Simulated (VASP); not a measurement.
# Si (Fd-3m) in VASP: further runs

The runs below take Si through single point, relaxation of cell and atoms, with LDA.

Everything below comes from runs of VASP 6.6.1. Logs are shortened: lines on timing, memory, paths and dates and some standing lists are left out, and cuts for length are marked.

**1. The cell of the first run**

The structure is cubic, space group Fd-3m (No. 227). Conventional cell: a = 5.402 Å, b = 5.402 Å, c = 5.402 Å, α = 90.00°, β = 90.00°, γ = 90.00°. Si (site symmetry -43m) has 4 Si at 2.34 Å within 3.1 Å.

**2. Single point, LDA**

The input, INCAR:

```
PREC = Accurate ; ENCUT = 500
EDIFF = 1E-6 ; ISMEAR = 0
SIGMA = 0.05 ; LREAL = False
LASPH = True ; NELM = 120
ALGO = Normal ; ISIF = 2
LWAVE = False ; LCHARG = False
NBANDS = 11 ; GGA_COMPAT = False
```

The input, KPOINTS:

```
regular mesh
0
Gamma
  7 7 7
```

The input, POSCAR:

```
Si
1.0
    0.0000000000      2.7011239018      2.7011239018
    2.7011239018      0.0000000000      2.7011239018
    2.7011239018      2.7011239018      0.0000000000
Si
2
Direct
    0.7500000000      0.7500000000      0.7500000000
    0.5000000000      0.5000000000      0.5000000000
```

Potentials or basis: VASP PAW LDA potentials, release 64 (Si).

Run with:

```sh
cat potpaw_LDA.64/Si/POTCAR > POTCAR
mpirun -np 1 vasp_std > vasp.out
```

OUTCAR:

```text
PREC = Accurate
   ENCUT = 500
   EDIFF = 1E-6
   ISMEAR = 0
   LREAL = False
   LASPH = True
   NELM = 120
   ISIF = 2

 ion  position               nearest neighbor table
   1  0.750  0.750  0.750-   2 2.34   2 2.34   2 2.34   2 2.34
   2  0.500  0.500  0.500-   1 2.34   1 2.34   1 2.34   1 2.34

  LATTYP: Found a face centered cubic cell.
 ALAT       =     5.4022478036

  Lattice vectors:

 A1 = (   0.0000000000,   2.7011239018,   2.7011239018)
 A2 = (   2.7011239018,   0.0000000000,   2.7011239018)
 A3 = (   2.7011239018,   2.7011239018,   0.0000000000)

Analysis of symmetry for initial positions (statically):
=====================================================================
 Subroutine PRICEL returns:
 Original cell was already a primitive cell.

 Routine SETGRP: Setting up the symmetry group for a
 face centered cubic supercell.

 Subroutine GETGRP returns: Found 48 space group operations
 (whereof 24 operations were pure point group operations)
 out of a pool of 48 trial point group operations.

The static configuration has the point symmetry T_d .
 The point group associated with its full space group is O_h .

Analysis of symmetry for dynamics (positions and initial velocities):
=====================================================================
 Subroutine PRICEL returns:
 Original cell was already a primitive cell.

 Routine SETGRP: Setting up the symmetry group for a
 face centered cubic supercell.

 Subroutine GETGRP returns: Found 48 space group operations
 (whereof 24 operations were pure point group operations)
 out of a pool of 48 trial point group operations.

The dynamic configuration has the point symmetry T_d .
 The point group associated with its full space group is O_h .

 Subroutine INISYM returns: Found 48 space group operations
 (whereof 24 operations are pure point group operations),
 and found     1 'primitive' translations

----------------------------------------------------------------------------------------

                                     Primitive cell

  volume of cell :      39.4152

  direct lattice vectors                    reciprocal lattice vectors
     0.000000000  2.701123902  2.701123902    -0.185108132  0.185108132  0.185108132
     2.701123902  0.000000000  2.701123902     0.185108132 -0.185108132  0.185108132
     2.701123902  2.701123902  0.000000000     0.185108132  0.185108132 -0.185108132

  length of vectors
     3.819966056  3.819966056  3.819966056     0.320616690  0.320616690  0.320616690
[... 83 lines left out ...]
   ISYM   =      2    0-nonsym 1-usesym 2-fastsym
   POTIM  = 0.5000    time-step for ionic-motion
   TEBEG  =    0.0;   TEEND  =   0.0 temperature during run
   PSTRESS=    0.0 pullay stress
   NELECT =       8.0000    total number of electrons
   NUPDOWN=      -1.0000    fix difference up-down
   EMIN   =  10.00;   EMAX   =-10.00  energy-range for DOS
   EFERMI =   0.00;   METHOD = LEGACY
   ISMEAR =     0;   SIGMA  =   0.05  broadening in eV -4-tet -1-fermi 0-gaus
   EFERMI_NEDOS =   21; number of points for ismear=-14 and -15
   IALGO  =     38    algorithm
   IMIX   =      4    mixing-type and parameters
     AMIX     =   0.40;   BMIX     =  1.00
     AMIX_MAG =   1.60;   BMIX_MAG =  1.00
  volume/ion in A,a.u.               =      19.71       132.99
  Fermi-wavevector in a.u.,A,eV,Ry     =   0.962093  1.818092 12.593861  0.925623
  Thomas-Fermi vector in A             =   2.091522
   LORBIT       =      0    0 simple, 1 ext, 2 COOP (PROOUT), +10 PAW based schemes
   GGA     = CA    functional components
   LHFCALC =     F    Hartree Fock is set to
   AEXX    =    0.0000 exact exchange contribution
   IVDW    =     0    specifies the selected vdW correction
   LEPSILON=     F    determine dielectric tensor
   LRPA    =     F    only Hartree local field effects (RPA)
 non-spin polarized calculation
 Gauss-broadening in eV      SIGMA  =   0.05
  energy-cutoff  :      500.00
  volume of cell :       39.42
 maximum number of plane-waves:      1011
   NGX = 13   NGY = 13   NGZ = 13

 number of electron       8.0000001 magnetization

 Free energy of the ion-electron system (eV)
  ---------------------------------------------------
  ext. energy  EPLUGINS =         0.00000000
  ---------------------------------------------------
  free energy    TOTEN  =       -11.90942952 eV

  energy without entropy =      -11.90942952  energy(sigma->0) =      -11.90942952

 E-fermi :   6.1420     XC(G=0):  -9.6638

 val. band max:        5.9355280477   @ k =   0.0000   0.0000   0.0000
 cond. band min:       6.3748151574   @ k =   0.4286   0.4286   0.0000
 fundamental gap:      0.4392871098
 Fermi energy:         6.1420365042

 k-point     1 :       0.0000    0.0000    0.0000
  band No.  band energies     occupation
      1      -6.1310      2.00000
      2       5.9355      2.00000
      3       5.9355      2.00000
      4       5.9355      2.00000
      5       8.4645      0.00000
      6       8.4645      0.00000
      7       8.4645      0.00000
      8       9.3257      0.00000
      9      13.6694      0.00000
     10      13.6694      0.00000
     11      13.6773      0.00000
[... 253 lines left out ...]
 k-point    20 :      -0.2857    0.4286    0.1429
  band No.  band energies     occupation
      1      -2.3274      2.00000
      2      -1.2494      2.00000
      3       1.5878      2.00000
      4       2.7674      2.00000
      5       8.5844      0.00000
      6      10.6931      0.00000
      7      11.5710      0.00000
      8      11.6865      0.00000
      9      15.0091      0.00000
     10      16.1879      0.00000
     11      19.1520      0.00000

------------------------ aborting loop because EDIFF is reached ----------------------------------------

  FORCE on cell =-STRESS in cart. coord.  units (eV):
  Direction    XX          YY          ZZ          XY          YZ          ZX
  --------------------------------------------------------------------------------------
  -------------------------------------------------------------------------------------
  Total        0.0139406      0.0139406      0.0139406      0.0000000      0.0000000     -0.0000000
  in kB        0.5666697      0.5666697      0.5666697      0.0000000      0.0000000     -0.0000000
  external PRESSURE =       0.5666697 kB  Pullay stress =       0.0000000 kB

 VOLUME and BASIS-vectors are now :
 -----------------------------------------------------------------------------
  energy-cutoff  :      500.00
  volume of cell :       39.42
      direct lattice vectors                 reciprocal lattice vectors
     0.000000000  2.701123902  2.701123902    -0.185108132  0.185108132  0.185108132
     2.701123902  0.000000000  2.701123902     0.185108132 -0.185108132  0.185108132
     2.701123902  2.701123902  0.000000000     0.185108132  0.185108132 -0.185108132

 POSITION                                       TOTAL-FORCE (eV/Angst)
 -----------------------------------------------------------------------------------
      4.05169      4.05169      4.05169        -0.000000      0.000000      0.000000
      2.70112      2.70112      2.70112         0.000000     -0.000000     -0.000000
 -----------------------------------------------------------------------------------
    total drift:                                0.000000      0.000000     -0.000000

  FREE ENERGIE OF THE ION-ELECTRON SYSTEM (eV)
  ---------------------------------------------------
  free  energy   TOTEN  =       -11.9094295196 eV

  energy  without entropy=      -11.9094295196  energy(sigma->0) =      -11.90942952
```

stdout:

```text
POSCAR found type information on POSCAR Si
 POSCAR found :  1 types and       2 ions
 scaLAPACK will be used
 LDA part: xc-table for (Slater(with rela. corr.)+CA(PZ))
 , standard interpolation
 POSCAR, INCAR and KPOINTS ok, starting setup
 FFT: planning ... GRIDC
 FFT: planning ... GRID_SOFT
 FFT: planning ... GRID
 WAVECAR not read
 entering main loop
```

It took 7.1 s on 1 thread of Intel Xeon 8259CL, shared host; peak memory 0.13 GiB.

What came out:

```
Free energy            : -11.9094 eV
Pressure               : 0.1 GPa
Band gap on the k mesh : 0.44 eV (least direct gap 2.53 eV)
```

Caveat: an odd mesh through Γ misses points on the zone boundary, where band edges can lie.

**3. Relaxation of cell and atoms, LDA**

This run uses another cell than the first one, of 19.98 Å³/atom.

The input, INCAR:

```
SYSTEM = Si
  PREC = Accurate
  ENCUT = 500
  EDIFF = 1E-7
  ISMEAR = 0
  SIGMA = 0.05
  LREAL = .FALSE.
  LASPH = .TRUE.
  NELM = 120
  ALGO = Normal
  ISIF = 3
  LWAVE = .FALSE.
  LCHARG = .FALSE.
  GGA = CA
  IBRION = 2
  NSW = 80
  EDIFFG = -0.01
  GGA_COMPAT = .FALSE.
  NELMIN = 4
```

The input, KPOINTS:

```
regular mesh
0
G
  7 7 7
  0 0 0
```

The input, POSCAR:

```
Si
1.0
    0.0000000000      2.7136000000      2.7136000000
    2.7136000000      0.0000000000      2.7136000000
    2.7136000000      2.7136000000      0.0000000000
Si
2
Direct
    0.7500000000      0.7500000000      0.7500000000
    0.5000000000      0.5000000000      0.5000000000
```

Potentials or basis: VASP PAW LDA potentials, release 64 (Si).

Run with:

```sh
cat potpaw_LDA.64/Si/POTCAR > POTCAR
mpirun -np 1 vasp_std > vasp.out
```

It took 11 s on 1 thread of Intel Xeon 8259CL, shared host; peak memory 0.13 GiB.

It converged, with:

```
Free energy                           : -11.9095 eV
Relaxed volume                        : 19.72 Å³/atom
Relaxed cell                          : a = 3.821 Å, b = 3.821 Å, c = 3.821 Å, α = 60.00°, β = 60.00°, γ = 60.00°
Space group after relaxing (to 0.1 Å) : Fd-3m (No. 227)
Energy gained by relaxing             : 1.0 meV/atom
Ionic steps                           : 3
Pressure after relaxing               : 0.0 GPa
Band gap on the k mesh                : 0.44 eV (least direct gap 2.53 eV)
```

The path:
```csv
step,energy change (eV),largest force (eV/Å),pressure (GPa),volume (Å³)
1,0.0000,0.0000,-1.25,39.96
2,-0.0010,0.0000,0.92,39.07
3,-0.0021,0.0000,0.00,39.44
```

Final structure:
```xyz
2
Lattice="0.0000 2.7016 2.7016 2.7016 0.0000 2.7016 2.7016 2.7016 0.0000" Properties=species:S:1:pos:R:3 pbc="T T T"
Si    4.0525    4.0525    4.0525
Si    2.7016    2.7016    2.7016
```

Levels at points of the mesh, in eV from the valence-band top:
```csv
k point,band 1,band 2,band 3,band 4,band 5,band 6,band 7,band 8
"(0.00, 0.00, 0.00)",-12.06,0.00,0.00,0.00,2.53,2.53,2.53,3.38
```

Caveat: an odd mesh through Γ misses points on the zone boundary, where band edges can lie. LDA usually gives volumes a few per cent too small.
